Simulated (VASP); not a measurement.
Set up this calculation in VASP 6.6.1, as the native input.

```
Task                   : single point
Functional             : LDA
Potentials or basis    : VASP PAW LDA potentials, release 64 (In_d, P)
Cutoff                 : 400 eV
k mesh                 : 9 × 9 × 1
Occupations            : gaussian, width 0.02 eV
Spin                   : no spin polarisation
Dipole correction      : yes
Further INCAR settings : ALGO = Normal; EDIFF = 1e-06; NBANDS = 16; NELMDL = -8
```

The structure of InP lies in POSCAR:

```
InP
1.0
    3.8790000000      0.0000000000      0.0000000000
   -1.9395000000      3.3593125413      0.0000000000
    0.0000000000      0.0000000000     28.0000000000
In P
1 1
Direct
    0.3333333333      0.6666666667      0.5127500000
    0.6666666667      0.3333333333      0.4872500000
```

The input as run:

INCAR

```
PREC = Accurate
ENCUT = 400
EDIFF = 1E-6
ISMEAR = 0
SIGMA = 0.02
LREAL = False
LASPH = True
NELM = 120
ALGO = Normal
ISIF = 2
LWAVE = False
LCHARG = False
LDIPOL = True
IDIPOL = 3
DIPOL = 0.5 0.5 0.500
NBANDS = 16
GGA_COMPAT = False
NELMDL = -8
```

KPOINTS

```
Automatic mesh
0
Gamma
  9 9 1
```

Potentials or basis: VASP PAW LDA potentials, release 64 (In_d, P).

Run with:

```bash
$ cat potpaw_LDA.64/In_d/POTCAR potpaw_LDA.64/P/POTCAR > POTCAR
$ mpirun -np 1 vasp_std > vasp.out
```

It gave:

```json
{"Largest force": "0.151 eV/Å", "Band gap on the k mesh": "1.30 eV (least direct gap 1.60 eV)"}
```

Caveat: spin-orbit coupling is left out, which moves the levels of the heavy elements.

Wall time 2.2 min on 1 thread of Intel Xeon 8481C, on a shared host, peak memory 0.31 GiB.
